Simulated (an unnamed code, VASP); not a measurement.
## BN: VASP beside the unnamed code

Contents of POSCAR:

```
BN
1.0
    2.5439499996      0.0000000000      0.0000000000
   -1.2719749998      2.2031253256      0.0000000000
    0.0000000000      0.0000000000      4.2078153415
B N
2 2
Direct
    0.3333333333      0.6666666667      0.0002034650
    0.6666666667      0.3333333333      0.5002034650
    0.3333333333      0.6666666667      0.3747965350
    0.6666666667      0.3333333333      0.8747965350
```

File INCAR.step1:

```
SYSTEM = BN
PREC = Accurate
ENCUT = 1460
ISMEAR = 0
SIGMA = 0.01
LREAL = .False.
LASPH = .True.
NELM = 120
NBANDS = 16
GGA = PE
ALGO = Normal
EDIFF = 1E-5
LWAVE = .True.
LCHARG = .False.
GGA_COMPAT = .False.
```

The input INCAR.step2:

```
SYSTEM = BN
PREC = Accurate
ENCUT = 1460
EDIFF = 1E-6
ISMEAR = 0
SIGMA = 0.01
LREAL = .False.
LASPH = .True.
NELM = 120
ALGO = Normal
ISIF = 2
LWAVE = .False.
LCHARG = .False.
METAGGA = R2SCAN
LMIXTAU = .True.
NBANDS = 16
ISTART = 1
GGA_COMPAT = .False.
```

Contents of KPOINTS:

```
Automatic mesh
0
Gamma
  12 12 6
  0 0 0
```

Input for the unnamed code:

```yaml
crystal:
  lattice:
    - [2.5439499996, 0.0, 0.0]
    - [-1.2719749998, 2.2031253256, 0.0]
    - [0.0, 0.0, 4.2078153415]
  atoms:
    - { symbol: B, position: [0.3333333333, 0.6666666667, 0.000203465] }
    - { symbol: B, position: [0.6666666667, 0.3333333333, 0.500203465] }
    - { symbol: "N", position: [0.3333333333, 0.6666666667, 0.374796535] }
    - { symbol: "N", position: [0.6666666667, 0.3333333333, 0.874796535] }
kpoints:
  mp_grid: { grid: [12, 12, 6] }
  band_path:
    path:
      - [0.0, 0.0, 0.0]
      - [0.5, 0.0, 0.0]
      - [0.3333333333, 0.3333333333, 0.0]
      - [0.0, 0.0, 0.5]
      - [0.5, 0.0, 0.5]
      - [0.3333333333, 0.3333333333, 0.5]
      - [0.1, 0.0, 0.0]
    npoints: 1
hamiltonian:
  xc: r2scan
scf:
  occupations: { method: fixed }
  n_extra_bands: 5
output:
  forces: true
  stress: true
  eigenvalues: true
```

Alike in both runs: task single point; functional r2SCAN; k mesh 12 × 12 × 6; no spin polarisation.

|  | VASP | unnamed code |
| --- | --- | --- |
| version | VASP 6.6.1 | unnamed code |
| potentials or method | VASP PAW PBE potentials, release 64 (B_h, N_h) | plane waves, PAW |
| plane-wave cutoff (eV) | 1460 | 500 |
| occupations | gaussian, width 0.01 eV | fixed |
| valence electrons in the cell | 16 | 16 |

The unnamed code gave:

| Item | Value |
| --- | --- |
| gap on the k mesh at the Fermi level (eV) | 5.75 |
| pressure (GPa) | 0.0 |

Task: Which values does VASP return?

Result: gap on the k mesh at the Fermi level (eV): 5.74; pressure (GPa): -0.5.

VASP's potentials were made for PBE, not for r2SCAN.

Time and hardware:

- unnamed code: 2.2 s of wall time on 2 threads of an AMD EPYC 7R13 (Zen 3), started by `dft run input.yaml --threads 2 --pin off --max-ram 20275MiB --backend cpu --events-out ev --progress --plain --runs-dir out`.

Each run was timed once on a host shared with other jobs, which can slow it. A run may also have computed things that aren't shown. The unnamed code was a development build.
